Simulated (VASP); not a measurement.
A run of VASP 6.6.1:

Contents of INCAR:

```
PREC = Accurate
ENCUT = 500
EDIFF = 1E-6
ISMEAR = 0
SIGMA = 0.1
LREAL = F
LASPH = T
NELM = 120
ALGO = Normal
ISIF = 2
LWAVE = F
LCHARG = T
GGA = PE
LELF = T
LVHAR = T
NBANDS = 28
GGA_COMPAT = F
```

File KPOINTS:

```
Automatic mesh
0
Gamma
  8 8 6
```

POSCAR

```
Si2B3
1.0
    4.4792657775      0.0000000000      0.0000000000
    0.0000000000      4.4792657775      0.0000000000
    0.0000000000      0.0000000000      5.5404542453
Si B
4 6
Direct
    0.2970382764      0.2970382764      0.4824686997
    0.7029617236      0.7029617236      0.4824686997
    0.7029617236      0.2970382764      0.9824686997
    0.2970382764      0.7029617236      0.9824686997
    0.7382262171      0.7382262171      0.8514687016
    0.2617737829      0.2617737829      0.8514687016
    0.2617737829      0.7382262171      0.3514687016
    0.7382262171      0.2617737829      0.3514687016
    0.0000000000      0.0000000000      0.3545059574
    0.0000000000      0.0000000000      0.8545059574
```

Potentials or basis: VASP PAW PBE potentials, release 64 (Si, B).

Run with:

```sh
$ cat potpaw_PBE.64/Si/POTCAR potpaw_PBE.64/B/POTCAR > POTCAR
$ mpirun -np 1 vasp_std > vasp.out
```

Hardware: 1 thread of Intel(R) Xeon(R) 6975P-C (Granite Rapids), on a shared host.

Problem. How long does it take, and how much memory?

Solution. Wall time 66 s on 1 thread of Intel(R) Xeon(R) 6975P-C (Granite Rapids) (shared host), peak memory 0.28 GiB. Counts: scf iterations 13, k points 60.
